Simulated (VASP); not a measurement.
# LiFeN (P-6m2) in VASP: notebook, part 2 of 2

VASP 6.6.1. The steps go on from the part before.

## (4) Single point, PBEsol, collinear spin, ferromagnetic start

This run uses another cell than the first one, of 11.27 Å³/atom.

File INCAR:

```
SYSTEM = LiFeN
PREC = Accurate
ENCUT = 520
EDIFF = 1E-7
ISMEAR = -1
SIGMA = 0.15
LREAL = .FALSE.
LASPH = .TRUE.
NELM = 150
ALGO = Normal
ISIF = 2
LWAVE = .FALSE.
LCHARG = .TRUE.
ISPIN = 2
MAGMOM = 0 3.5 0
LORBIT = 11
LMAXMIX = 4
GGA = PS
LELF = .TRUE.
LVHAR = .TRUE.
NBANDS = 19
```

File KPOINTS:

```
regular mesh
0
G
  9 9 6
  0 0 0
```

File POSCAR:

```
LiFeN
1.0
    3.0797899770      0.0000000000      0.0000000000
   -1.5398949885      2.6671769872      0.0000000000
    0.0000000000      0.0000000000      4.1175170946
Li Fe N
1 1 1
Direct
    0.3333333333      0.6666666667      0.0000000000
    0.6666666667      0.3333333333      0.5000000000
    0.3333333333      0.6666666667      0.5000000000
```

Potentials or basis: VASP PAW PBE potentials, release 64 (Li_sv, Fe, N).

On the command line:

```console
$ cat potpaw_PBE.64/Li_sv/POTCAR potpaw_PBE.64/Fe/POTCAR potpaw_PBE.64/N/POTCAR > POTCAR
$ mpirun -np 1 vasp_std > vasp.out
```

OUTCAR:

```text
SYSTEM = LiFeN
   PREC = Accurate
   ENCUT = 520
   EDIFF = 1E-7
   ISMEAR = -1
   LREAL = .FALSE.
   LASPH = .TRUE.
   NELM = 150
   ISIF = 2
   ISPIN = 2
   LORBIT = 11
   GGA = PS

 ion  position               nearest neighbor table
   1  0.333  0.667  0.000-   3 2.06   3 2.06   2 2.72   2 2.72   2 2.72   2 2.72   2 2.72   2 2.72

   2  0.667  0.333  0.500-   3 1.78   3 1.78   3 1.78   1 2.72   1 2.72   1 2.72   1 2.72   1 2.72
                             1 2.72
   3  0.333  0.667  0.500-   2 1.78   2 1.78   2 1.78   1 2.06   1 2.06

  LATTYP: Found a hexagonal cell.
 ALAT       =     3.0797899770
[... 1283 lines left out ...]
  energy-cutoff  :      520.00
  volume of cell :       33.82
      direct lattice vectors                 reciprocal lattice vectors
     3.079789977  0.000000000  0.000000000     0.324697466  0.187464125  0.000000000
    -1.539894988  2.667176987  0.000000000     0.000000000  0.374928250  0.000000000
     0.000000000  0.000000000  4.117517095     0.000000000  0.000000000  0.242864808

 POSITION                                       TOTAL-FORCE (eV/Angst)
 -----------------------------------------------------------------------------------
     -0.00000      1.77812      0.00000         0.000000      0.000000      0.000000
      1.53989      0.88906      2.05876         0.000000     -0.000000      0.000000
     -0.00000      1.77812      2.05876        -0.000000      0.000000      0.000000
 -----------------------------------------------------------------------------------
    total drift:                               -0.000001      0.000007      0.000000

  FREE ENERGIE OF THE ION-ELECTRON SYSTEM (eV)
  ---------------------------------------------------
  free  energy   TOTEN  =       -20.1985009680 eV

  energy  without entropy=      -20.0422182827  energy(sigma->0) =      -20.12035963

 total charge

# of ion       s       p       d       tot
------------------------------------------
    1        2.028   0.076   0.000   2.104
    2        0.549   0.652   6.544   7.746
    3        1.265   2.449   0.000   3.714
--------------------------------------------------
tot          3.842   3.178   6.544  13.564

 magnetization (x)

# of ion       s       p       d       tot
------------------------------------------
    1        0.000   0.000   0.000   0.000
    2       -0.000  -0.000  -0.000  -0.000
    3        0.000   0.000   0.000   0.000
--------------------------------------------------
tot         -0.000   0.000  -0.000  -0.000
```

stdout:

```text
POSCAR found type information on POSCAR LiFeN
 POSCAR found :  3 types and       3 ions
 scaLAPACK will be used
 -----------------------------------------------------------------------------
|                                                                             |
|                                                                             |
|     You enforced a specific xc type in the INCAR file but a different       |
|     I HOPE YOU KNOW WHAT YOU ARE DOING!                                     |
|                                                                             |
 -----------------------------------------------------------------------------

 LDA part: xc-table for (Slater+PW92), standard interpolation
 POSCAR, INCAR and KPOINTS ok, starting setup
 FFT: planning ... GRIDC
 FFT: planning ... GRID_SOFT
 FFT: planning ... GRID
 WAVECAR not read
 entering main loop
```

Wall time 38 s (1 thread of Intel Xeon 8481C, shared host); peak memory 0.19 GiB.

Results:

- Free energy: -20.1985 eV
- Band gap on the k mesh: zero (filled and empty bands overlap)
- Net moment: 0.00 μB per cell
- Valence electrons inside the program's atomic spheres: Li 2.10; Fe 7.75; N 3.71

Levels at points of the mesh, in eV from the Fermi level:
Spin up:
```tsv
k point	band 4	band 5	band 6	band 7	band 8	band 9	band 10	band 11	band 12	band 13
(0.00, 0.00, 0.00)	-6.43	-5.01	-2.74	-0.81	-0.81	2.32	3.85	3.85	8.29	9.39
(0.00, 0.00, 0.50)	-6.41	-5.51	-1.12	-0.87	-0.87	2.37	3.89	3.89	4.86	12.20
```
Spin down:
| k point | band 5 | band 6 | band 7 | band 8 | band 9 | band 10 | band 11 | band 12 |
| --- | --- | --- | --- | --- | --- | --- | --- | --- |
| (0.00, 0.00, 0.00) | -5.01 | -2.74 | -0.81 | -0.81 | 2.32 | 3.85 | 3.85 | 8.29 |
| (0.00, 0.00, 0.50) | -5.51 | -1.12 | -0.87 | -0.87 | 2.37 | 3.89 | 3.89 | 4.86 |

Caveat: the cutoff is under 1.25 times the usual one of these potentials, so pressure, stress and relaxed cells hold a basis-set (Pulay) error; the moments typed at the start vanished in this run; the PAW data sets were made with another functional, which shifts forces and pressure a little.

## (5) Single point, PBEsol, collinear spin, ferromagnetic start

This run uses another cell than the first one, of 11.50 Å³/atom.

File INCAR:

```
SYSTEM = LiFeN
ALGO = Normal
EDIFF = 1E-6
ENCUT = 520
GGA = PS
ISIF = 2
ISMEAR = -1
ISPIN = 2
LASPH = .True.
LCHARG = .False.
LMAXMIX = 4
LORBIT = 11
LREAL = .False.
LWAVE = .False.
MAGMOM = 0 3.5 0
NBANDS = 19
NELM = 150
PREC = Accurate
SIGMA = 0.15
```

File KPOINTS:

```
k-points
0
Gamma
  9 9 6
  0 0 0
```

File POSCAR:

```
LiFeN
1.0
    3.1006000000      0.0000000000      0.0000000000
   -1.5503000000      2.6851990000      0.0000000000
    0.0000000000      0.0000000000      4.1453390000
Li Fe N
1 1 1
Direct
    0.3333333333      0.6666666667      0.0000000000
    0.6666666667      0.3333333333      0.5000000000
    0.3333333333      0.6666666667      0.5000000000
```

On the command line:

```console
$ cat potpaw_PBE.64/Li_sv/POTCAR potpaw_PBE.64/Fe/POTCAR potpaw_PBE.64/N/POTCAR > POTCAR
$ mpirun -np 1 vasp_std > vasp.out
```

It took 37 s on 1 thread of Intel Xeon 8481C, shared host; peak memory 0.19 GiB.

The run converged. Its results:

- Free energy: -20.1880 eV
- Band gap on the k mesh: zero (filled and empty bands overlap)
- Net moment: 0.00 μB per cell
- Valence electrons inside the program's atomic spheres: Li 2.10; Fe 7.69; N 3.70

Levels at points of the mesh, in eV from the Fermi level:
Spin up:
```csv
k point,band 4,band 5,band 6,band 7,band 8,band 9,band 10,band 11,band 12,band 13
"(0.00, 0.00, 0.00)",-6.29,-4.91,-2.68,-0.79,-0.79,2.26,3.75,3.75,8.18,9.26
"(0.00, 0.00, 0.50)",-6.27,-5.41,-1.08,-0.84,-0.84,2.34,3.79,3.79,4.74,12.07
```
Spin down:
```
           k point  band 6  band 7  band 8  band 9  band 10  band 11
(0.00, 0.00, 0.00)   -2.68   -0.79   -0.79    2.25     3.75     3.75
(0.00, 0.00, 0.50)   -1.09   -0.84   -0.84    2.34     3.79     3.79
```

Caveat: the cutoff is under 1.25 times the usual one of these potentials, so pressure, stress and relaxed cells hold a basis-set (Pulay) error; the moments typed at the start vanished in this run; the PAW data sets were made with another functional, which shifts forces and pressure a little. With open d or f shells a metallic result of PBEsol can be an artefact of self-interaction; +U or a hybrid may open a gap.

## (6) Single point, PBEsol, collinear spin, ferromagnetic start

This run uses another cell than the first one, of 11.73 Å³/atom.

File INCAR:

```
SYSTEM = LiFeN
PREC = Accurate
ENCUT = 520
EDIFF = 1E-6
ISMEAR = -1
SIGMA = 0.15
LREAL = .FALSE.
LASPH = .TRUE.
NELM = 150
ALGO = Normal
ISIF = 2
LWAVE = .FALSE.
LCHARG = .FALSE.
ISPIN = 2
MAGMOM = 0 3.5 0
LORBIT = 11
LMAXMIX = 4
GGA = PS
NBANDS = 19
```

File KPOINTS:

```
regular mesh
0
G
  9 9 6
  0 0 0
```

File POSCAR:

```
LiFeN
1.0
    3.1211343733      0.0000000000      0.0000000000
   -1.5605671866      2.7029822931      0.0000000000
    0.0000000000      0.0000000000      4.1727923762
Li Fe N
1 1 1
Direct
    0.3333333333      0.6666666667      0.0000000000
    0.6666666667      0.3333333333      0.5000000000
    0.3333333333      0.6666666667      0.5000000000
```

Potentials or basis: VASP PAW PBE potentials, release 64 (Li_sv, Fe, N).

On the command line:

```console
$ cat potpaw_PBE.64/Li_sv/POTCAR potpaw_PBE.64/Fe/POTCAR potpaw_PBE.64/N/POTCAR > POTCAR
$ mpirun -np 1 vasp_std > vasp.out
```

It took 38 s on 1 thread of Intel Xeon 8481C, shared host; peak memory 0.2 GiB.

It converged, with:

* Free energy: -20.1662 eV
* Band gap on the k mesh: zero (filled and empty bands overlap)
* Net moment: 0.00 μB per cell
* Valence electrons inside the program's atomic spheres: Li 2.10; Fe 7.63; N 3.69

Levels at points of the mesh, in eV from the Fermi level:
Spin up:
```
           k point  band 5  band 6  band 7  band 8  band 9  band 10  band 11  band 12
(0.00, 0.00, 0.00)   -4.81   -2.63   -0.76   -0.76    2.19     3.65     3.65     8.07
(0.00, 0.00, 0.50)   -5.32   -1.05   -0.81   -0.81    2.32     3.69     3.69     4.62
```
Spin down:
```
           k point  band 5  band 6  band 7  band 8  band 9  band 10  band 11  band 12
(0.00, 0.00, 0.00)   -4.81   -2.63   -0.76   -0.76    2.19     3.65     3.65     8.07
(0.00, 0.00, 0.50)   -5.32   -1.05   -0.81   -0.81    2.32     3.69     3.69     4.62
```

Caveat: the cutoff is under 1.25 times the usual one of these potentials, so pressure, stress and relaxed cells hold a basis-set (Pulay) error; the moments typed at the start vanished in this run; the PAW data sets were made with another functional, which shifts forces and pressure a little. With open d or f shells a metallic result of PBEsol can be an artefact of self-interaction; +U or a hybrid may open a gap.
